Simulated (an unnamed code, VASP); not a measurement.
**Pb: VASP beside the unnamed code**

```
CELL_PARAMETERS angstrom
2.74682 1.58588 3.01862
-2.74682 1.58588 3.01862
0.00000 -3.17176 3.01862
ATOMIC_POSITIONS crystal
Pb 0.33333 0.33333 0.33333
Pb 0.66667 0.66667 0.66667
```

Alike in both runs: task relaxation of cell and atoms; functional PBE; k mesh 6 × 6 × 6; occupations gaussian, width 0.1 eV; no spin polarisation.

|  | VASP | unnamed code |
| --- | --- | --- |
| version | VASP 6.6.1 | unnamed code |
| potentials or method | VASP PAW PBE potentials, release 64 (Pb_d), cutoff 600 eV | scalar-relativistic, plane waves, PAW |
| valence electrons in the cell | 28 | 28 |

|  | VASP | unnamed code | unnamed code less VASP |
| --- | --- | --- | --- |
| gap on the k mesh at the Fermi level, each at its own relaxed structure (eV) | none | none | - |
| relaxed volume (Å³/atom) | 31.60 | 31.68 | +0.087 |
| relaxed cell length with the largest relative difference (Å) | 3.983 | 3.987 | +0.0040 |

A gap of «none» marks a metal or a gap that the smearing closes.

Neither program's run includes spin-orbit coupling. Noted on VASP's run: the volume moved by over 15 %; too few bands were computed for a metal, which touches its energy and stress.
